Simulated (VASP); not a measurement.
# BeH2 (P2_1) in VASP: settings compared

BeH2 is run at these levels: PBE, revPBE, r2SCAN; tasks: single point, relaxation of cell and atoms.

All numbers are computed with VASP 6.6.1; they aren't measurements. Logs are shortened: lines on timing, memory, paths and dates and some standing lists are left out, and cuts for length are marked.

### 1 The cell of the first run

It takes space group P2_1 (No. 4, monoclinic). The conventional cell has a = 6.562 Å, b = 4.033 Å, c = 6.714 Å, α = 90.00°, β = 118.49°, γ = 90.00°. Within 1.9 Å of Be (site symmetry 1) lie 4 H at 1.42 to 1.43 Å. Be (site symmetry 1) has 4 H at 1.42 to 1.43 Å within 1.9 Å. Be (site symmetry 1) has 4 H at 1.43 Å within 1.9 Å. H (site symmetry 1) has 2 Be at 1.43 Å within 1.9 Å. Within 1.9 Å of H (site symmetry 1) lie 2 Be at 1.43 Å. H (site symmetry 1) has 2 Be at 1.42 Å within 1.9 Å. H (site symmetry 1) has 2 Be at 1.42 to 1.43 Å within 1.9 Å. Within 1.9 Å of H (site symmetry 1) lie 2 Be at 1.43 Å.

### 2 Single point, PBE

The input, INCAR:

```
ALGO = Normal ; EDIFF = 1E-6
ENCUT = 600 ; GGA = PE
GGA_COMPAT = F ; ISIF = 2
ISMEAR = 0 ; LASPH = T
LCHARG = F ; LREAL = F
LWAVE = F ; NBANDS = 27
NELM = 120 ; PREC = Accurate
SIGMA = 0.01
```

The input, KPOINTS:

```
k-points
0
Gamma
  4 6 4
```

The input, POSCAR:

```
BeH2
1.0
    6.5622004789      0.0000000000      0.0020314555
    0.0000000000      4.0325760598      0.0000000000
   -3.2048926040      0.0000000000      5.8996264497
Be H
6 12
Direct
    0.4993118367      0.6700887415      0.8855723808
    0.8927567469      0.9556895536      0.5045763287
    0.1084026550      0.3780187225      0.1149716102
    0.8915973450      0.8780187225      0.8850283898
    0.5006881633      0.1700887415      0.1144276192
    0.1072432531      0.4556895536      0.4954236713
    0.6597338821      0.7675122996      0.8093275015
    0.6112716873      0.4431879932      0.0695842966
    0.3887283127      0.9431879932      0.9304157034
    0.3277412392      0.5069868139      0.6886104071
    0.8786430529      0.0675255323      0.6989095274
    0.6722587608      0.0069868139      0.3113895929
    0.9148537489      0.6019417759      0.5060663166
    0.0851462511      0.1019417759      0.4939336834
    0.9497235562      0.1088440922      0.0655948522
    0.0502764438      0.6088440922      0.9344051478
    0.3402661179      0.2675122996      0.1906724985
    0.1213569471      0.5675255323      0.3010904726
```

Potentials or basis: VASP PAW PBE potentials, release 64 (Be, H).

Run with:

```console
> cat potpaw_PBE.64/Be/POTCAR potpaw_PBE.64/H/POTCAR > POTCAR
> mpirun -np 1 vasp_std > vasp.out
```

OUTCAR:

```text
EDIFF = 1E-6
   ENCUT = 600
   GGA = PE
   ISIF = 2
   ISMEAR = 0
   LASPH = T
   LREAL = F
   NELM = 120
   PREC = Accurate

 ion  position               nearest neighbor table
   1  0.499  0.670  0.886-  10 1.42   8 1.43   9 1.43   7 1.43
   2  0.893  0.956  0.505-  12 1.42  11 1.42  14 1.43  13 1.43
   3  0.108  0.378  0.115-  17 1.43  16 1.43  15 1.43  18 1.43
   4  0.892  0.878  0.885-   7 1.43  15 1.43  16 1.43  11 1.43
   5  0.501  0.170  0.114-  12 1.42   9 1.43   8 1.43  17 1.43
   6  0.107  0.456  0.495-  10 1.42  18 1.42  13 1.43  14 1.43
   7  0.660  0.768  0.809-   4 1.43   1 1.43
   8  0.611  0.443  0.070-   1 1.43   5 1.43
   9  0.389  0.943  0.930-   5 1.43   1 1.43
  10  0.328  0.507  0.689-   6 1.42   1 1.42
  11  0.879  0.068  0.699-   2 1.42   4 1.43
  12  0.672  0.007  0.311-   2 1.42   5 1.42
  13  0.915  0.602  0.506-   6 1.43   2 1.43
  14  0.085  0.102  0.494-   2 1.43   6 1.43
  15  0.950  0.109  0.066-   4 1.43   3 1.43
  16  0.050  0.609  0.934-   3 1.43   4 1.43
  17  0.340  0.268  0.191-   3 1.43   5 1.43
  18  0.121  0.568  0.301-   6 1.42   3 1.43

  LATTYP: Found a simple monoclinic cell.
 ALAT       =     6.5622007933
 B/A-ratio  =     0.6145157984
 C/A-ratio  =     1.0231225214
 COS(beta)  =    -0.4770772887

  Lattice vectors:

 A1 = (   6.5622004789,   0.0000000000,   0.0020314555)
 A2 = (   0.0000000000,   4.0325760598,   0.0000000000)
 A3 = (  -3.2048926040,   0.0000000000,   5.8996264497)

Analysis of symmetry for initial positions (statically):
=====================================================================
 Subroutine PRICEL returns:
 Original cell was already a primitive cell.

 Routine SETGRP: Setting up the symmetry group for a
 simple monoclinic supercell.

 Subroutine GETGRP returns: Found  2 space group operations
 (whereof  1 operations were pure point group operations)
 out of a pool of  4 trial point group operations.

The static configuration has the point symmetry C_1 .
 The point group associated with its full space group is C_2 .

Analysis of symmetry for dynamics (positions and initial velocities):
=====================================================================
 Subroutine PRICEL returns:
 Original cell was already a primitive cell.

 Routine SETGRP: Setting up the symmetry group for a
 simple monoclinic supercell.

 Subroutine GETGRP returns: Found  2 space group operations
 (whereof  1 operations were pure point group operations)
 out of a pool of  4 trial point group operations.

The dynamic configuration has the point symmetry C_1 .
 The point group associated with its full space group is C_2 .

 Subroutine INISYM returns: Found  2 space group operations
 (whereof  1 operations are pure point group operations),
 and found     1 'primitive' translations

----------------------------------------------------------------------------------------

                                     Primitive cell

  volume of cell :     156.1455

  direct lattice vectors                    reciprocal lattice vectors
     6.562200479  0.000000000  0.002031455     0.152362285  0.000000000  0.082768759
     0.000000000  4.032576060  0.000000000     0.000000000  0.247980444  0.000000000
    -3.204892604  0.000000000  5.899626450    -0.000052464  0.000000000  0.169473757

  length of vectors
     6.562200793  4.032576060  6.713935422     0.173392426  0.247980444  0.169473765

  position of ions in fractional coordinates (direct lattice)
     0.499311837  0.670088742  0.885572381
     0.892756747  0.955689554  0.504576329
     0.108402655  0.378018723  0.114971610
     0.891597345  0.878018723  0.885028390
     0.500688163  0.170088742  0.114427619
     0.107243253  0.455689554  0.495423671
[... 10 lines left out ...]
     0.340266118  0.267512300  0.190672498
     0.121356947  0.567525532  0.301090473

  ion indices of the primitive-cell ions
   primitive index   ion index
                 1           1
                 2           2
                 3           3
                 4           4
                 5           5
                 6           6
[... 10 lines left out ...]
                17          17
                18          18

----------------------------------------------------------------------------------------

 KPOINTS: k-points

Automatic generation of k-mesh.
 Grid dimensions read from file:
 generate k-points for:    4    6    4

 Generating k-lattice:

  Cartesian coordinates                     Fractional coordinates (reciprocal lattice)
     0.038090571  0.000000000  0.020692190     0.250000000  0.000000000  0.000000000
     0.000000000  0.041330074  0.000000000     0.000000000  0.166666667  0.000000000
    -0.000013116  0.000000000  0.042368439     0.000000000  0.000000000  0.250000000

  Length of vectors
     0.043348106  0.041330074  0.042368441

  Shift w.r.t. Gamma in fractional coordinates (k-lattice)
     0.000000000  0.000000000  0.000000000

 Subroutine IBZKPT returns following result:
 ===========================================

 Found     40 irreducible k-points:

 Following reciprocal coordinates:
            Coordinates               Weight
  0.000000  0.000000  0.000000      1.000000
  0.250000  0.000000  0.000000      2.000000
  0.500000  0.000000  0.000000      1.000000
  0.000000  0.166667  0.000000      2.000000
  0.250000  0.166667  0.000000      4.000000
  0.500000  0.166667  0.000000      2.000000
[... 16 lines left out ...]
  0.500000  0.333333  0.250000      4.000000
 -0.250000  0.333333  0.250000      4.000000
 [... further k-points ...]
   k-points           NKPTS =     40   k-points in BZ     NKDIM =     40   number of bands    NBANDS=     27
   number of dos      NEDOS =    301   number of ions     NIONS =     18
   total plane-waves  NPLWV =  93312
   dimension x,y,z NGX =    54 NGY =   32 NGZ =   54
   dimension x,y,z NGXF=   108 NGYF=   64 NGZF=  108
   ions per type =               6  12
   NGX,Y,Z   is equivalent  to a cutoff of  13.68, 13.19, 13.37 a.u.
   NGXF,Y,Z  is equivalent  to a cutoff of  27.36, 26.38, 26.74 a.u.
 SYSTEM =  unknown system
   PREC   = accura    normal or accurate (medium, high low for compatibility)
   ISTART =      0    job   : 0-new  1-cont  2-samecut
   ICHARG =      2    charge: 1-file 2-atom 10-const
   ISPIN  =      1    spin polarized calculation?
   LNONCOLLINEAR =      F non collinear calculations
   LSORBIT =      F    spin-orbit coupling
   LASPH  =      T    aspherical Exc in radial PAW
   ENCUT  =  600.0 eV  44.10 Ry    6.64 a.u.  13.11  8.05 13.41*2*pi/ulx,y,z
   NELM   =    120;   NELMIN=  2; NELMDL= -5     # of ELM steps
   EDIFF  = 0.1E-05   stopping-criterion for ELM
   LREAL  =      F    real-space projection
   EDIFFG = 0.1E-04   stopping-criterion for IOM
   NSW    =      0    number of steps for IOM
   IBRION =     -1    ionic relax: 0-MD 1-quasi-New 2-CG
   NFREE  =      0    steps in history (QN), initial steepest desc. (CG)
   ISIF   =      2    stress and relaxation
   ISYM   =      2    0-nonsym 1-usesym 2-fastsym
   POTIM  = 0.5000    time-step for ionic-motion
   TEBEG  =    0.0;   TEEND  =   0.0 temperature during run
   PSTRESS=    0.0 pullay stress
   NELECT =      24.0000    total number of electrons
   NUPDOWN=      -1.0000    fix difference up-down
   EMIN   =  10.00;   EMAX   =-10.00  energy-range for DOS
   EFERMI =   0.00;   METHOD = LEGACY
   ISMEAR =     0;   SIGMA  =   0.01  broadening in eV -4-tet -1-fermi 0-gaus
   EFERMI_NEDOS =   21; number of points for ismear=-14 and -15
   IALGO  =     38    algorithm
   IMIX   =      4    mixing-type and parameters
     AMIX     =   0.40;   BMIX     =  1.00
     AMIX_MAG =   1.60;   BMIX_MAG =  1.00
  volume/ion in A,a.u.               =       8.67        58.54
  Fermi-wavevector in a.u.,A,eV,Ry     =   0.876938  1.657172 10.463147  0.769020
  Thomas-Fermi vector in A             =   1.996817
   LORBIT       =      0    0 simple, 1 ext, 2 COOP (PROOUT), +10 PAW based schemes
   GGA     = PE    functional components
   LHFCALC =     F    Hartree Fock is set to
   AEXX    =    0.0000 exact exchange contribution
   IVDW    =     0    specifies the selected vdW correction
   LEPSILON=     F    determine dielectric tensor
   LRPA    =     F    only Hartree local field effects (RPA)
 non-spin polarized calculation
 Gauss-broadening in eV      SIGMA  =   0.01
  energy-cutoff  :      600.00
  volume of cell :      156.15
 maximum number of plane-waves:      5240
 NGX is ok and might be reduce to    54
   NGX = 27   NGY = 17   NGZ = 27

 number of electron      23.9999999 magnetization

 Free energy of the ion-electron system (eV)
  ---------------------------------------------------
  ext. energy  EPLUGINS =         0.00000000
  ---------------------------------------------------
  free energy    TOTEN  =       -63.78911890 eV

  energy without entropy =      -63.78911890  energy(sigma->0) =      -63.78911890

 E-fermi :  -2.5989     XC(G=0):  -7.5867

 val. band max:       -2.6559650422   @ k =   0.0000   0.0000   0.0000
 cond. band min:       3.1185567097   @ k =   0.0000   0.3333   0.0000
 fundamental gap:      5.7745217519
 Fermi energy:        -2.5988911945

 k-point     1 :       0.0000    0.0000    0.0000
  band No.  band energies     occupation
      1      -8.9077      2.00000
      2      -6.5777      2.00000
      3      -6.4428      2.00000
      4      -5.8099      2.00000
      5      -5.6861      2.00000
      6      -4.9697      2.00000
[... 16 lines left out ...]
     23       6.5221      0.00000
     24       7.3932      0.00000

 k-point     2 :       0.2500    0.0000    0.0000
  band No.  band energies     occupation
      1      -8.7287      2.00000
      2      -7.1827      2.00000
      3      -6.7523      2.00000
      4      -5.8115      2.00000
      5      -5.1409      2.00000
      6      -4.3457      2.00000
[... 16 lines left out ...]
     23       6.7948      0.00000
     24       7.7685      0.00000

 k-point     3 :       0.5000    0.0000    0.0000
  band No.  band energies     occupation
      1      -8.3894      2.00000
      2      -7.8089      2.00000
      3      -6.9088      2.00000
      4      -5.8694      2.00000
      5      -4.2980      2.00000
      6      -4.0264      2.00000
[... 16 lines left out ...]
     23       7.2916      0.00000
     24       7.6562      0.00000

 k-point     4 :       0.0000    0.1667    0.0000
  band No.  band energies     occupation
      1      -8.7191      2.00000
      2      -6.4272      2.00000
      3      -6.2772      2.00000
      4      -5.8385      2.00000
      5      -5.5315      2.00000
      6      -4.8245      2.00000
[... 16 lines left out ...]
     23       7.2433      0.00000
     24       7.4268      0.00000

 k-point     5 :       0.2500    0.1667    0.0000
  band No.  band energies     occupation
      1      -8.5416      2.00000
      2      -7.0201      2.00000
      3      -6.5959      2.00000
      4      -5.7358      2.00000
      5      -5.1048      2.00000
      6      -4.2966      2.00000
[... 451 lines left out ...]
 k-point    22 :       0.2500    0.3333    0.2500
  band No.  band energies     occupation
      1      -7.6758      2.00000
      2      -7.0317      2.00000
      3      -6.6437      2.00000
      4      -5.5703      2.00000
      5      -5.1381      2.00000
      6      -4.7926      2.00000
[... 16 lines left out ...]
     23       7.3475      0.00000
     24       7.6166      0.00000

 k-point    23 :       0.5000    0.3333    0.2500
  band No.  band energies     occupation
      1      -7.6638      2.00000
      2      -6.9909      2.00000
      3      -6.6811      2.00000
      4      -5.5835      2.00000
      5      -5.1598      2.00000
      6      -4.7978      2.00000
[... 16 lines left out ...]
     23       7.3127      0.00000
     24       7.8250      0.00000

 k-point    24 :      -0.2500    0.3333    0.2500
  band No.  band energies     occupation
      1      -7.9791      2.00000
      2      -6.6056      2.00000
      3      -6.2813      2.00000
      4      -5.8747      2.00000
      5      -5.1590      2.00000
      6      -4.6506      2.00000
[... 16 lines left out ...]
     23       7.4846      0.00000
     24       8.0375      0.00000

 [... further k-points ...]

 [bands above 24 left out]

------------------------ aborting loop because EDIFF is reached ----------------------------------------

  FORCE on cell =-STRESS in cart. coord.  units (eV):
  Direction    XX          YY          ZZ          XY          YZ          ZX
  --------------------------------------------------------------------------------------
  -------------------------------------------------------------------------------------
  Total        0.0548074      0.0560260      0.0543390      0.0000000      0.0000000     -0.0004887
  in kB        0.5623673      0.5748708      0.5575612      0.0000000      0.0000000     -0.0050141
  external PRESSURE =       0.5649331 kB  Pullay stress =       0.0000000 kB

 VOLUME and BASIS-vectors are now :
 -----------------------------------------------------------------------------
  energy-cutoff  :      600.00
  volume of cell :      156.15
      direct lattice vectors                 reciprocal lattice vectors
     6.562200479  0.000000000  0.002031455     0.152362285  0.000000000  0.082768759
     0.000000000  4.032576060  0.000000000     0.000000000  0.247980444  0.000000000
    -3.204892604  0.000000000  5.899626450    -0.000052464  0.000000000  0.169473757

 POSITION                                       TOTAL-FORCE (eV/Angst)
 -----------------------------------------------------------------------------------
      0.43842      2.70218      5.22556        -0.000679      0.001361      0.001940
      4.24134      3.85389      2.97863         0.000601      0.002032     -0.000352
      0.34289      1.52439      0.67851        -0.001253     -0.001593     -0.001388
      3.01442      3.54068      5.22315         0.001253     -0.001593      0.001388
      2.91889      0.68590      0.67610         0.000679      0.001361     -0.001940
     -0.88403      1.83760      2.92303        -0.000601      0.002032      0.000352
[... 10 lines left out ...]
      1.62181      1.07876      1.12559         0.000393      0.000062      0.005149
     -0.16859      2.28859      1.77657         0.000973      0.007025     -0.000057
 -----------------------------------------------------------------------------------
    total drift:                               -0.000000     -0.000400      0.000000

  FREE ENERGIE OF THE ION-ELECTRON SYSTEM (eV)
  ---------------------------------------------------
  free  energy   TOTEN  =       -63.7891188990 eV

  energy  without entropy=      -63.7891188990  energy(sigma->0) =      -63.78911890
```

Run time: 4.9 min. Hardware: 1 thread of Intel Xeon 8259CL, shared host; peak memory 0.38 GiB.

What came out:

```
Free energy            : -63.7891 eV
Pressure               : 0.1 GPa
Largest force          : 0.008 eV/Å
Band gap on the k mesh : 5.77 eV (least direct gap 6.05 eV)
```

Forces on the atoms (eV/Å):
```
Be  -0.001  0.001  0.002
Be   0.001  0.002  0.000
Be  -0.001 -0.002 -0.001
Be   0.001 -0.002  0.001
Be   0.001  0.001 -0.002
Be  -0.001  0.002  0.000
H    0.000  0.000 -0.005
H    0.006  0.000  0.005
H   -0.006  0.000 -0.005
H    0.003 -0.004 -0.001
H   -0.001  0.007  0.000
H   -0.003 -0.004  0.001
H   -0.006 -0.005  0.000
H    0.006 -0.005  0.000
H   -0.006 -0.001  0.005
H    0.006 -0.001 -0.005
H    0.000  0.000  0.005
H    0.001  0.007  0.000
```

### 3 Single point, revPBE

The input, INCAR:

```
SYSTEM = BeH2
ALGO = Normal ; EDIFF = 1E-6
ENCUT = 600 ; GGA = RE
GGA_COMPAT = .FALSE. ; ISIF = 2
ISMEAR = 0 ; ISYM = 0
LASPH = .TRUE. ; LCHARG = .FALSE.
LREAL = .FALSE. ; LWAVE = .FALSE.
NBANDS = 27 ; NELM = 120
PREC = Accurate ; SIGMA = 0.01
```

The input, KPOINTS:

```
k-points
0
G
  4 6 4
  0 0 0
```

POSCAR is that of step 2.

Potentials or basis: VASP PAW PBE potentials, release 64 (Be, H).

Run with:

```console
> cat potpaw_PBE.64/Be/POTCAR potpaw_PBE.64/H/POTCAR > POTCAR
> mpirun -np 1 vasp_std > vasp.out
```

Run time: 6.8 min. Hardware: 1 thread of Intel Xeon 8259CL, shared host; peak memory 0.41 GiB.

Results (log left out):

```yaml
Free_energy: -62.9455 eV
Pressure: 1.3 GPa
Largest_force: 0.017 eV/Å
Band_gap_on_the_k_mesh: 5.96 eV (least direct gap 6.16 eV)
```

Forces on the atoms (eV/Å):
```
Be   0.006  0.000 -0.014
Be  -0.014  0.001 -0.005
Be   0.008  0.001  0.010
Be  -0.008  0.001 -0.010
Be  -0.006  0.000  0.014
Be   0.014  0.001  0.005
H    0.000  0.001 -0.015
H    0.005  0.003  0.005
H   -0.005  0.003 -0.005
H    0.009 -0.007 -0.005
H   -0.007  0.013 -0.004
H   -0.009 -0.007  0.005
H   -0.015 -0.009  0.001
H    0.015 -0.009 -0.001
H   -0.006 -0.002  0.006
H    0.006 -0.002 -0.006
H    0.000  0.001  0.015
H    0.007  0.013  0.004
```

Levels at points of the mesh, in eV from the valence-band top:
| k point | band 10 | band 11 | band 12 | band 13 | band 14 | band 15 |
| --- | --- | --- | --- | --- | --- | --- |
| (0.00, 0.00, 0.00) | -0.07 | -0.02 | 0.00 | 6.23 | 7.08 | 7.50 |
| (0.50, 0.00, 0.00) | -0.59 | -0.18 | -0.12 | 6.04 | 6.35 | 6.73 |
| (0.00, 0.50, 0.00) | -1.32 | -1.05 | -1.05 | 6.09 | 6.09 | 7.45 |
| (0.50, 0.50, 0.00) | -0.85 | -0.54 | -0.54 | 6.35 | 6.35 | 6.70 |
| (0.00, 0.00, 0.50) | -0.55 | -0.45 | -0.39 | 6.07 | 6.67 | 7.21 |
| (0.50, 0.00, 0.50) | -0.51 | -0.38 | -0.18 | 6.17 | 6.85 | 6.99 |
| (0.00, 0.50, 0.50) | -0.86 | -0.73 | -0.73 | 6.06 | 6.06 | 6.68 |
| (0.50, 0.50, 0.50) | -0.97 | -0.47 | -0.47 | 6.43 | 6.43 | 6.71 |

Caveat: the PAW data sets were made with another functional, which shifts forces and pressure a little. A k mesh can miss the band edges.

[end of part 1 of 2]
